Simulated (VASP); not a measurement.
# Si16C16O (a cell with a defect) in VASP: a series of runs, part 2 of 2

VASP 6.6.1. The steps go on from the part before.

**4. Single point, PBE**

Input file INCAR:

```
PREC     = Accurate       # precision mode
ENCUT    = 520            # plane-wave cutoff, eV
EDIFF    = 1E-6           # SCF threshold, eV
ISMEAR   = -1             # smearing method
SIGMA    = 0.01           # smearing width, eV
LREAL    = Auto         
LASPH    = True           # aspherical terms in the spheres
NELM     = 120            # most SCF steps
ALGO     = Normal         # electronic algorithm
ISIF     = 2              # what is computed and relaxed
LWAVE    = False          # write WAVECAR
LCHARG   = False          # write CHGCAR
GGA      = PE             # functional
NELECT   = 136.0        
NBANDS   = 89             # bands
GGA_COMPAT= False
```

Input file KPOINTS:

```
Automatic mesh
0
Gamma
  1 1 1
  0.25 0.25 0.25
```

Input file POSCAR:

```
Si16C16O
1.0
   -4.3797050000      4.3797050000     -4.3797050000
    4.3797050000      4.3797050000      4.3797050000
    4.3797050000     -4.3797050000     -4.3797050000
Si C O
16 16 1
Direct
   -0.0002981030     -0.0043162109      0.7465843138
   -0.0002993580      0.2466190692      0.4956497554
   -0.0002981367      0.4998165982      0.2398226096
   -0.0002986383      0.7398650806     -0.0002173331
    0.2506359315      0.0039475900      0.5039168181
    0.2529009925      0.2488830794      0.2529831274
    0.2397484762      0.4998161360     -0.0002179293
    0.2528988755      0.7530125738      0.7488491370
    0.5038325609      0.0039489082      0.2507186068
    0.4955686198      0.2466176376     -0.0002160790
    0.4955692213      0.4998134488      0.7465823478
    0.5038345035      0.7507512979      0.5039163510
    0.7465020391     -0.0043183729     -0.0002167972
    0.7596607899      0.2597749230      0.7597423171
    0.7465058327      0.4998169879      0.4956503709
    0.7487679542      0.7530149424      0.2529823040
   -0.0002981668     -0.0003779467     -0.0002166426
   -0.0002990973      0.2337338168      0.7336994433
   -0.0002975150      0.4998165249      0.4995850479
   -0.0002981829      0.7659006624      0.2658650961
    0.2497015669     -0.0001839072      0.7497846214
    0.2497014144      0.2498146031      0.4997827948
    0.2657866307      0.4998166804      0.2658623075
    0.2657827142      0.7658973136     -0.0002155801
    0.4998978329      0.0000125483      0.4999802172
    0.4997013411      0.2498163782      0.2497833954
    0.4995078570      0.4998168051     -0.0002177533
    0.4997021910      0.7498146942      0.7497831787
    0.7496997172     -0.0001845082      0.2497828871
    0.7336172036      0.2337312551     -0.0002155947
    0.7336212004      0.4998157504      0.7336990321
    0.7497013554      0.7498167154      0.4997824030
   -0.0002991929      0.4998170739     -0.0002166384
```

Potentials or basis: VASP PAW PBE potentials, release 64 (Si, C, O).

Run with:

```console
cat potpaw_PBE.64/Si/POTCAR potpaw_PBE.64/C/POTCAR potpaw_PBE.64/O/POTCAR > POTCAR
mpirun -np 1 vasp_std > vasp.out
```

OUTCAR:

```text
PREC = Accurate
   ENCUT = 520
   EDIFF = 1E-6
   ISMEAR = -1
   LREAL = Auto
   LASPH = True
   NELM = 120
   ISIF = 2
   GGA = PE
   NELECT = 136.0

 ion  position               nearest neighbor table
   1  1.000  0.996  0.747-  18 1.84  21 1.88  32 1.88  17 1.91   5 3.06  16 3.06  10 3.07  15 3.07
                            12 3.07   8 3.07   2 3.11   7 3.12  14 3.12  13 3.14   6 3.14
[... 368 lines left out ...]
  Total       35.8575036     35.8575036     35.8575036     -0.0000000     -0.0000000      0.0000000
  in kB      170.9606123    170.9606123    170.9606123     -0.0000000     -0.0000000      0.0000000
  external PRESSURE =     170.9606123 kB  Pullay stress =       0.0000000 kB

 VOLUME and BASIS-vectors are now :
 -----------------------------------------------------------------------------
  energy-cutoff  :      520.00
  volume of cell :      336.04
      direct lattice vectors                 reciprocal lattice vectors
    -4.379705000  4.379705000 -4.379705000     0.000000000  0.114162940 -0.114162940
     4.379705000  4.379705000  4.379705000     0.114162940  0.114162940  0.000000000
     4.379705000 -4.379705000 -4.379705000     0.114162940  0.000000000 -0.114162940

 POSITION                                       TOTAL-FORCE (eV/Angst)
 -----------------------------------------------------------------------------------
      3.25222      5.46938     -3.28742         0.003946      0.004760      0.004760
     -1.12748      3.28771     -5.46907         0.003946     -0.004760     -0.004760
     -1.13900      5.51710     -3.23970         0.015763     -0.015763     -0.015763
      3.24075      3.24003     -5.51676         0.015763      0.015763      0.015763
      1.12658     -1.09201     -3.28743        -0.003946     -0.004760      0.004760
      1.09039      1.08967     -1.12559         0.004760      0.004760      0.003946
[... 25 lines left out ...]
      2.18940      4.37855     -2.18839        -0.000000     -0.000000      0.000000
      2.18941      2.18869     -6.56810        -0.000000     -0.000000      0.000000
 -----------------------------------------------------------------------------------
    total drift:                                0.055627     -0.006287      0.031163

  FREE ENERGIE OF THE ION-ELECTRON SYSTEM (eV)
  ---------------------------------------------------
  free  energy   TOTEN  =      -224.2944689453 eV

  energy  without entropy=     -224.2944689453  energy(sigma->0) =     -224.29446895
```

stdout:

```text
POSCAR found type information on POSCAR SiC O
 POSCAR found :  3 types and      33 ions
 scaLAPACK will be used
 LDA part: xc-table for (Slater+PW92), standard interpolation
 POSCAR, INCAR and KPOINTS ok, starting setup
 FFT: planning ... GRIDC
 FFT: planning ... GRID_SOFT
 FFT: planning ... GRID
 WAVECAR not read
 entering main loop
 the old and the new charge density differ
 old charge density:   134.00000 new  136.00000
    0.368E+01
```

Wall time 80 s (1 thread of Intel Xeon 8481C, shared host); peak memory 0.4 GiB.

Results:

```
Free energy   : -224.2945 eV
Largest force : 0.027 eV/Å
```

Forces on the atoms (eV/Å):
```
Si   0.004  0.005  0.005
Si   0.004 -0.005 -0.005
Si   0.016 -0.016 -0.016
Si   0.016  0.016  0.016
Si  -0.004 -0.005  0.005
Si   0.005  0.005  0.004
Si  -0.016  0.016 -0.016
Si   0.005 -0.004 -0.005
Si  -0.005 -0.004  0.005
Si  -0.005  0.004 -0.005
Si  -0.005  0.005 -0.004
Si  -0.005 -0.005  0.004
Si   0.005  0.004  0.005
Si  -0.016 -0.016  0.016
Si   0.005 -0.005 -0.004
Si  -0.004  0.005 -0.005
C   -0.001 -0.001 -0.001
C   -0.004  0.000  0.000
C   -0.001  0.001  0.001
C    0.004  0.000  0.000
C    0.000  0.000  0.000
C    0.000  0.000  0.000
C    0.000  0.000 -0.004
C    0.000  0.004  0.000
C    0.001  0.001 -0.001
C    0.000  0.000  0.000
C    0.001 -0.001  0.001
C    0.000  0.000  0.000
C    0.000  0.000  0.000
C    0.000 -0.004  0.000
C    0.000  0.000  0.004
C    0.000  0.000  0.000
O    0.000  0.000  0.000
```

Caveat: the k points lie up to 1.01 Å⁻¹ apart, too coarse for converged energies, forces and pressures; the cell carries a net charge on a neutralising background, which shifts energy and pressure; the cell is charged against a uniform background, so pressure and absolute levels hang on convention.
